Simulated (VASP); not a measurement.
# Sm4TaI (P4/mmm) in VASP: notebook

Sm4TaI is run at these levels: PBE; tasks: single point, relaxation of cell and atoms.

Everything below comes from runs of VASP 6.6.1. Logs are shortened: lines on timing, memory, paths and dates and some standing lists are left out, and cuts for length are marked.

**1. The cell of the first run**

It takes space group P4/mmm (No. 123, tetragonal). Conventional cell: a = 4.744 Å, b = 4.744 Å, c = 6.718 Å, α = 90.00°, β = 90.00°, γ = 90.00°. Within 3.8 Å of Sm (site symmetry 2mm) lie 2 I at 2.89 Å and 2 Ta at 2.92 Å and 6 Sm at 3.30 to 3.42 Å. Within 3.8 Å of Ta (site symmetry 4/mmm) lie 8 Sm at 2.92 Å. Within 3.8 Å of I (site symmetry 4/mmm) lie 8 Sm at 2.89 Å.

The cell was generated, and may not be a known phase.

**2. Single point, PBE**

Input file INCAR:

```
SYSTEM = Sm4TaI
PREC = Accurate
ENCUT = 500
EDIFF = 1E-6
ISMEAR = 0
SIGMA = 0.1
LREAL = .FALSE.
LASPH = .TRUE.
NELM = 200
ALGO = Normal
ISIF = 2
LWAVE = .FALSE.
LCHARG = .TRUE.
GGA = PE
LELF = .TRUE.
LVHAR = .TRUE.
NBANDS = 40
GGA_COMPAT = .FALSE.
LMAXMIX = 6
```

Input file KPOINTS:

```
regular mesh
0
G
  4 4 4
  0 0 0
```

Input file POSCAR:

```
Sm4TaI
1.0
    4.7443956400      0.0000000000      0.0000000000
    0.0000000000      4.7443956400      0.0000000000
    0.0000000000      0.0000000000      6.7177191000
Sm Ta I
4 1 1
Direct
    0.5000000000      0.0000000000      0.7458124800
    0.0000000000      0.5000000000      0.2541875200
    0.5000000000      0.0000000000      0.2541875200
    0.0000000000      0.5000000000      0.7458124800
    0.0000000000      0.0000000000      0.0000000000
    0.5000000000      0.5000000000      0.5000000000
```

Potentials or basis: VASP PAW PBE potentials, release 64 (Sm_3, Ta_pv, I), 4f in core.

Launch:

```sh
cat potpaw_PBE.64/Sm_3/POTCAR potpaw_PBE.64/Ta_pv/POTCAR potpaw_PBE.64/I/POTCAR > POTCAR
mpirun -np 1 vasp_std > vasp.out
```

OUTCAR:

```text
SYSTEM = Sm4TaI
   PREC = Accurate
   ENCUT = 500
   EDIFF = 1E-6
   ISMEAR = 0
   LREAL = .FALSE.
   LASPH = .TRUE.
   NELM = 200
   ISIF = 2
   GGA = PE

 ion  position               nearest neighbor table
   1  0.500  0.000  0.746-   6 2.89   6 2.89   5 2.92   5 2.92   3 3.30   4 3.35   4 3.35   4 3.35
                             4 3.35   3 3.42
   2  0.000  0.500  0.254-   6 2.89   6 2.89   5 2.92   5 2.92   4 3.30   3 3.35   3 3.35   3 3.35
                             3 3.35   4 3.42
   3  0.500  0.000  0.254-   6 2.89   6 2.89   5 2.92   5 2.92   1 3.30   2 3.35   2 3.35   2 3.35
                             2 3.35   1 3.42
   4  0.000  0.500  0.746-   6 2.89   6 2.89   5 2.92   5 2.92   2 3.30   1 3.35   1 3.35   1 3.35
                             1 3.35   2 3.42
   5  0.000  0.000  0.000-   1 2.92   2 2.92   3 2.92   4 2.92   2 2.92   4 2.92   1 2.92   3 2.92

   6  0.500  0.500  0.500-   1 2.89   2 2.89   3 2.89   4 2.89   1 2.89   3 2.89   2 2.89   4 2.89

  LATTYP: Found a simple tetragonal cell.
 ALAT       =     4.7443956400
 C/A-ratio  =     1.4159272560

  Lattice vectors:

 A1 = (   4.7443956400,   0.0000000000,   0.0000000000)
 A2 = (   0.0000000000,   4.7443956400,   0.0000000000)
 A3 = (   0.0000000000,   0.0000000000,   6.7177191000)

Analysis of symmetry for initial positions (statically):
=====================================================================
 Subroutine PRICEL returns:
 Original cell was already a primitive cell.

 Routine SETGRP: Setting up the symmetry group for a
 simple tetragonal supercell.

 Subroutine GETGRP returns: Found 16 space group operations
 (whereof 16 operations were pure point group operations)
 out of a pool of 16 trial point group operations.

The static configuration has the point symmetry D_4h.

Analysis of symmetry for dynamics (positions and initial velocities):
=====================================================================
 Subroutine PRICEL returns:
 Original cell was already a primitive cell.

 Routine SETGRP: Setting up the symmetry group for a
 simple tetragonal supercell.

 Subroutine GETGRP returns: Found 16 space group operations
 (whereof 16 operations were pure point group operations)
 out of a pool of 16 trial point group operations.

The dynamic configuration has the point symmetry D_4h.

 Subroutine INISYM returns: Found 16 space group operations
 (whereof 16 operations are pure point group operations),
 and found     1 'primitive' translations

----------------------------------------------------------------------------------------
[... 99 lines left out ...]
   NFREE  =      0    steps in history (QN), initial steepest desc. (CG)
   ISIF   =      2    stress and relaxation
   ISYM   =      2    0-nonsym 1-usesym 2-fastsym
   POTIM  = 0.5000    time-step for ionic-motion
   TEBEG  =    0.0;   TEEND  =   0.0 temperature during run
   PSTRESS=    0.0 pullay stress
   NELECT =      62.0000    total number of electrons
   NUPDOWN=      -1.0000    fix difference up-down
   EMIN   =  10.00;   EMAX   =-10.00  energy-range for DOS
   EFERMI =   0.00;   METHOD = LEGACY
   ISMEAR =     0;   SIGMA  =   0.10  broadening in eV -4-tet -1-fermi 0-gaus
   EFERMI_NEDOS =   21; number of points for ismear=-14 and -15
   IALGO  =     38    algorithm
   IMIX   =      4    mixing-type and parameters
     AMIX     =   0.40;   BMIX     =  1.00
     AMIX_MAG =   1.60;   BMIX_MAG =  1.00
  volume/ion in A,a.u.               =      25.20       170.07
  Fermi-wavevector in a.u.,A,eV,Ry     =   1.216216  2.298316 20.125497  1.479182
  Thomas-Fermi vector in A             =   2.351578
   LORBIT       =      0    0 simple, 1 ext, 2 COOP (PROOUT), +10 PAW based schemes
   GGA     = PE    functional components
   LHFCALC =     F    Hartree Fock is set to
   AEXX    =    0.0000 exact exchange contribution
   IVDW    =     0    specifies the selected vdW correction
   LEPSILON=     F    determine dielectric tensor
   LRPA    =     F    only Hartree local field effects (RPA)
 non-spin polarized calculation
 Gauss-broadening in eV      SIGMA  =   0.10
  energy-cutoff  :      500.00
  volume of cell :      151.21
 maximum number of plane-waves:      3872
 NGX is ok and might be reduce to    36
   NGX = 17   NGY = 17   NGZ = 25

 number of electron      62.0000001 magnetization

 Free energy of the ion-electron system (eV)
  ---------------------------------------------------
  ext. energy  EPLUGINS =         0.00000000
  ---------------------------------------------------
  free energy    TOTEN  =       -27.73421568 eV

  energy without entropy =      -27.69189797  energy(sigma->0) =      -27.71305683

 E-fermi :   5.2950     XC(G=0): -10.8039

 val. band max:        5.2845426902   @ k =   0.5000   0.2500   0.2500
 cond. band min:       5.3025901185   @ k =   0.2500   0.0000   0.2500
 fundamental gap:      0.0180474283
 Fermi energy:         5.2950086676

 k-point     1 :       0.0000    0.0000    0.0000
  band No.  band energies     occupation
      1     -35.1751      2.00000
      2     -35.0904      2.00000
      3     -34.9981      2.00000
      4     -34.9147      2.00000
      5     -28.1539      2.00000
      6     -28.1381      2.00000
[... 763 lines left out ...]
     39       7.8390      0.00000
     40       7.8390      0.00000

------------------------ aborting loop because EDIFF is reached ----------------------------------------

  FORCE on cell =-STRESS in cart. coord.  units (eV):
  Direction    XX          YY          ZZ          XY          YZ          ZX
  --------------------------------------------------------------------------------------
  -------------------------------------------------------------------------------------
  Total       19.5481449     19.5481449     18.4476204      0.0000000      0.0000000      0.0000000
  in kB      207.1249878    207.1249878    195.4642327      0.0000000      0.0000000      0.0000000
  external PRESSURE =     203.2380694 kB  Pullay stress =       0.0000000 kB

 VOLUME and BASIS-vectors are now :
 -----------------------------------------------------------------------------
  energy-cutoff  :      500.00
  volume of cell :      151.21
      direct lattice vectors                 reciprocal lattice vectors
     4.744395640  0.000000000  0.000000000     0.210775002  0.000000000  0.000000000
     0.000000000  4.744395640  0.000000000     0.000000000  0.210775002  0.000000000
     0.000000000  0.000000000  6.717719100     0.000000000  0.000000000  0.148860050

 POSITION                                       TOTAL-FORCE (eV/Angst)
 -----------------------------------------------------------------------------------
      2.37220      0.00000      5.01016        -0.000000      0.000000      1.766801
      0.00000      2.37220      1.70756        -0.000000     -0.000000     -1.766801
      2.37220      0.00000      1.70756        -0.000000      0.000000     -1.766801
      0.00000      2.37220      5.01016         0.000000     -0.000000      1.766801
      0.00000      0.00000      0.00000        -0.000000      0.000000     -0.000000
      2.37220      2.37220      3.35886        -0.000000      0.000000     -0.000000
 -----------------------------------------------------------------------------------
    total drift:                                0.000000     -0.000000      0.000000

  FREE ENERGIE OF THE ION-ELECTRON SYSTEM (eV)
  ---------------------------------------------------
  free  energy   TOTEN  =       -27.7342156846 eV

  energy  without entropy=      -27.6918979687  energy(sigma->0) =      -27.71305683
```

Run time: 50 s. Hardware: 1 thread of Intel Xeon 6975P-C (Granite Rapids), shared host; peak memory 0.29 GiB.

Results:

| Property | Result |
| --- | --- |
| Free energy | -27.7342 eV |
| Pressure | 20.3 GPa |
| Largest force | 1.767 eV/Å |
| Band gap on the k mesh | zero (bands 31 and 32 overlap by 0.26 eV) |

Forces on the atoms (eV/Å):
```
Sm   0.000  0.000  1.767
Sm   0.000  0.000 -1.767
Sm   0.000  0.000 -1.767
Sm   0.000  0.000  1.767
Ta   0.000  0.000  0.000
I    0.000  0.000  0.000
```

Stress tensor (GPa, compression positive):
```
20.71  0.00  0.00
 0.00 20.71  0.00
 0.00  0.00 19.55
```

Caveat: the cell stands under pressure; spin-orbit coupling is left out, which moves the levels of the heavy elements; the 4f electrons are frozen in the core, so they carry no moment and show no levels; the run has no spin polarisation; forces of over 1 eV/Å act on the atoms, so gaps and moduli don't describe the material at rest.

**3. Single point, PBE**

This run uses another cell than the first one, of 33.40 Å³/atom.

Input file INCAR:

```
SYSTEM = Sm4TaI
PREC = Accurate
ENCUT = 500
EDIFF = 1E-6
ISMEAR = 0
SIGMA = 0.1
LREAL = .False.
LASPH = .True.
NELM = 200
ALGO = Normal
ISIF = 2
LWAVE = .False.
LCHARG = .False.
GGA = PE
NBANDS = 40
GGA_COMPAT = .False.
LMAXMIX = 6
```

Input file KPOINTS:

```
regular mesh
0
Gamma
  4 4 4
  0 0 0
```

Input file POSCAR:

```
Sm4TaI
1.0
    5.1876981377      0.0000000000      0.0000000000
    0.0000000000      5.1876981377      0.0000000000
    0.0000000000      0.0000000000      7.4460687585
Sm Ta I
4 1 1
Direct
    0.5000000000      0.0000000000      0.7765828133
    0.0000000000      0.5000000000      0.2234171867
    0.5000000000      0.0000000000      0.2234171867
    0.0000000000      0.5000000000      0.7765828133
    0.0000000000      0.0000000000      0.0000000000
    0.5000000000      0.5000000000      0.5000000000
```

Potentials or basis: VASP PAW PBE potentials, release 64 (Sm_3, Ta_pv, I), 4f in core.

Launch:

```sh
cat potpaw_PBE.64/Sm_3/POTCAR potpaw_PBE.64/Ta_pv/POTCAR potpaw_PBE.64/I/POTCAR > POTCAR
mpirun -np 1 vasp_std > vasp.out
```

OUTCAR:

```text
SYSTEM = Sm4TaI
   PREC = Accurate
   ENCUT = 500
   EDIFF = 1E-6
   ISMEAR = 0
   LREAL = .False.
   LASPH = .True.
   NELM = 200
   ISIF = 2
   GGA = PE

 ion  position               nearest neighbor table
   1  0.500  0.000  0.777-   5 3.08   5 3.08   6 3.31   6 3.31   3 3.33   4 3.67   4 3.67   4 3.67
                             4 3.67
   2  0.000  0.500  0.223-   5 3.08   5 3.08   6 3.31   6 3.31   4 3.33   3 3.67   3 3.67   3 3.67
                             3 3.67
   3  0.500  0.000  0.223-   5 3.08   5 3.08   6 3.31   6 3.31   1 3.33   2 3.67   2 3.67   2 3.67
                             2 3.67
   4  0.000  0.500  0.777-   5 3.08   5 3.08   6 3.31   6 3.31   2 3.33   1 3.67   1 3.67   1 3.67
                             1 3.67
   5  0.000  0.000  0.000-   1 3.08   2 3.08   3 3.08   4 3.08   2 3.08   4 3.08   1 3.08   3 3.08

   6  0.500  0.500  0.500-   1 3.31   2 3.31   3 3.31   4 3.31   1 3.31   3 3.31   2 3.31   4 3.31

  LATTYP: Found a simple tetragonal cell.
 ALAT       =     5.1876981377
 C/A-ratio  =     1.4353319258

  Lattice vectors:

 A1 = (   5.1876981377,   0.0000000000,   0.0000000000)
 A2 = (   0.0000000000,   5.1876981377,   0.0000000000)
 A3 = (   0.0000000000,   0.0000000000,   7.4460687585)

Analysis of symmetry for initial positions (statically):
=====================================================================
 Subroutine PRICEL returns:
 Original cell was already a primitive cell.

 Routine SETGRP: Setting up the symmetry group for a
 simple tetragonal supercell.

 Subroutine GETGRP returns: Found 16 space group operations
 (whereof 16 operations were pure point group operations)
 out of a pool of 16 trial point group operations.

The static configuration has the point symmetry D_4h.

Analysis of symmetry for dynamics (positions and initial velocities):
=====================================================================
 Subroutine PRICEL returns:
 Original cell was already a primitive cell.

[... 130 lines left out ...]
  Fermi-wavevector in a.u.,A,eV,Ry     =   1.107252  2.092403 16.680846  1.226008
  Thomas-Fermi vector in A             =   2.243764
   LORBIT       =      0    0 simple, 1 ext, 2 COOP (PROOUT), +10 PAW based schemes
   GGA     = PE    functional components
   LHFCALC =     F    Hartree Fock is set to
   AEXX    =    0.0000 exact exchange contribution
   IVDW    =     0    specifies the selected vdW correction
   LEPSILON=     F    determine dielectric tensor
   LRPA    =     F    only Hartree local field effects (RPA)
 non-spin polarized calculation
 Gauss-broadening in eV      SIGMA  =   0.10
  energy-cutoff  :      500.00
  volume of cell :      200.39
 maximum number of plane-waves:      5123
 NGX is ok and might be reduce to    40
   NGX = 19   NGY = 19   NGZ = 27

 number of electron      61.9999999 magnetization

 Free energy of the ion-electron system (eV)
  ---------------------------------------------------
  ext. energy  EPLUGINS =         0.00000000
  ---------------------------------------------------
  free energy    TOTEN  =       -30.67139065 eV

  energy without entropy =      -30.62590704  energy(sigma->0) =      -30.64864885

 E-fermi :   3.6130     XC(G=0):  -9.5240

 val. band max:        3.6097054432   @ k =   0.5000   0.0000   0.5000
 cond. band min:       3.6197380122   @ k =   0.5000   0.0000   0.2500
 fundamental gap:      0.0100325690
 Fermi energy:         3.6129601136

 k-point     1 :       0.0000    0.0000    0.0000
  band No.  band energies     occupation
      1     -37.4943      2.00000
      2     -37.4510      2.00000
      3     -37.4394      2.00000
      4     -37.3954      2.00000
      5     -30.2169      2.00000
      6     -30.0648      2.00000
[... 763 lines left out ...]
     39       5.9179      0.00000
     40       6.4624      0.00000

------------------------ aborting loop because EDIFF is reached ----------------------------------------

  FORCE on cell =-STRESS in cart. coord.  units (eV):
  Direction    XX          YY          ZZ          XY          YZ          ZX
  --------------------------------------------------------------------------------------
  -------------------------------------------------------------------------------------
  Total        0.3308093      0.3308093      0.3460743      0.0000000      0.0000000      0.0000000
  in kB        2.6449162      2.6449162      2.7669636      0.0000000      0.0000000      0.0000000
  external PRESSURE =       2.6855986 kB  Pullay stress =       0.0000000 kB

 VOLUME and BASIS-vectors are now :
 -----------------------------------------------------------------------------
  energy-cutoff  :      500.00
  volume of cell :      200.39
      direct lattice vectors                 reciprocal lattice vectors
     5.187698138  0.000000000  0.000000000     0.192763722  0.000000000  0.000000000
     0.000000000  5.187698138  0.000000000     0.000000000  0.192763722  0.000000000
     0.000000000  0.000000000  7.446068759     0.000000000  0.000000000  0.134299055

 POSITION                                       TOTAL-FORCE (eV/Angst)
 -----------------------------------------------------------------------------------
      2.59385      0.00000      5.78249        -0.000000     -0.000000      0.003658
      0.00000      2.59385      1.66358        -0.000000      0.000000     -0.003658
      2.59385      0.00000      1.66358         0.000000     -0.000000     -0.003658
      0.00000      2.59385      5.78249        -0.000000      0.000000      0.003658
      0.00000      0.00000      0.00000        -0.000000     -0.000000      0.000000
      2.59385      2.59385      3.72303        -0.000000     -0.000000      0.000000
 -----------------------------------------------------------------------------------
    total drift:                                0.000000      0.000000      0.000000

  FREE ENERGIE OF THE ION-ELECTRON SYSTEM (eV)
  ---------------------------------------------------
  free  energy   TOTEN  =       -30.6713906523 eV

  energy  without entropy=      -30.6259070433  energy(sigma->0) =      -30.64864885
```

OSZICAR:

```text
N       E                     dE             d eps       ncg     rms          rms(c)
DAV:   1     0.589087509375E+03    0.58909E+03   -0.29938E+04  1448   0.137E+03
DAV:   2    -0.931812496861E+01   -0.59841E+03   -0.58347E+03  1592   0.385E+02
DAV:   3    -0.329815185470E+02   -0.23663E+02   -0.22826E+02  1880   0.690E+01
DAV:   4    -0.335453130901E+02   -0.56379E+00   -0.55822E+00  1776   0.982E+00
DAV:   5    -0.335689570257E+02   -0.23644E-01   -0.23625E-01  1856   0.176E+00    0.126E+01
DAV:   6    -0.315019152976E+02    0.20670E+01   -0.17026E+01  1816   0.104E+01    0.780E+00
DAV:   7    -0.309493863492E+02    0.55253E+00   -0.76374E+00  1728   0.689E+00    0.431E+00
DAV:   8    -0.306827392874E+02    0.26665E+00   -0.20440E+00  1840   0.297E+00    0.175E+00
DAV:   9    -0.306738568983E+02    0.88824E-02   -0.17746E-01  1832   0.157E+00    0.528E-01
DAV:  10    -0.306712742589E+02    0.25826E-02   -0.15511E-02  1808   0.392E-01    0.196E-01
DAV:  11    -0.306713825303E+02   -0.10827E-03   -0.15542E-03  1944   0.155E-01    0.622E-02
DAV:  12    -0.306713965098E+02   -0.13979E-04   -0.23572E-04  1872   0.503E-02    0.217E-02
DAV:  13    -0.306713906422E+02    0.58676E-05   -0.22367E-05  1712   0.135E-02    0.599E-03
DAV:  14    -0.306713906523E+02   -0.10154E-07   -0.28113E-06  1536   0.577E-03
   1 F= -.30671391E+02 E0= -.30648649E+02  d E =-.454836E-01
```

It took 79 s on 1 thread of Intel Xeon 6975P-C (Granite Rapids), shared host; peak memory 0.36 GiB.

Results:

```
Free energy            : -30.6714 eV
Pressure               : 0.3 GPa
Largest force          : 0.004 eV/Å
Band gap on the k mesh : zero (bands 31 and 32 overlap by 0.50 eV)
```

Forces on the atoms (eV/Å):
```
Sm   0.000  0.000  0.004
Sm   0.000  0.000 -0.004
Sm   0.000  0.000 -0.004
Sm   0.000  0.000  0.004
Ta   0.000  0.000  0.000
I    0.000  0.000  0.000
```

Levels at points of the mesh, in eV from the Fermi level:
```tsv
k point	band 28	band 29	band 30	band 31	band 32	band 33	band 34	band 35
(0.00, 0.00, 0.00)	-1.14	-1.12	0.11	0.34	0.34	0.34	0.34	0.82
(0.50, 0.00, 0.00)	-0.59	-0.46	-0.43	0.02	0.04	0.38	0.63	1.27
(0.50, 0.50, 0.00)	-0.83	-0.43	-0.43	-0.34	0.24	0.24	0.98	0.98
(0.00, 0.00, 0.50)	-0.71	-0.41	-0.20	-0.03	-0.03	0.36	0.36	0.86
(0.50, 0.00, 0.50)	-0.71	-0.35	-0.31	0.00	0.48	0.55	0.79	1.12
(0.50, 0.50, 0.50)	-1.16	-1.16	-0.68	-0.28	0.05	1.02	1.02	1.45
```

Caveat: spin-orbit coupling is left out, which moves the levels of the heavy elements; the 4f electrons are frozen in the core, so they carry no moment and show no levels; the run has no spin polarisation.

(Part 1 of 2 ends here.)
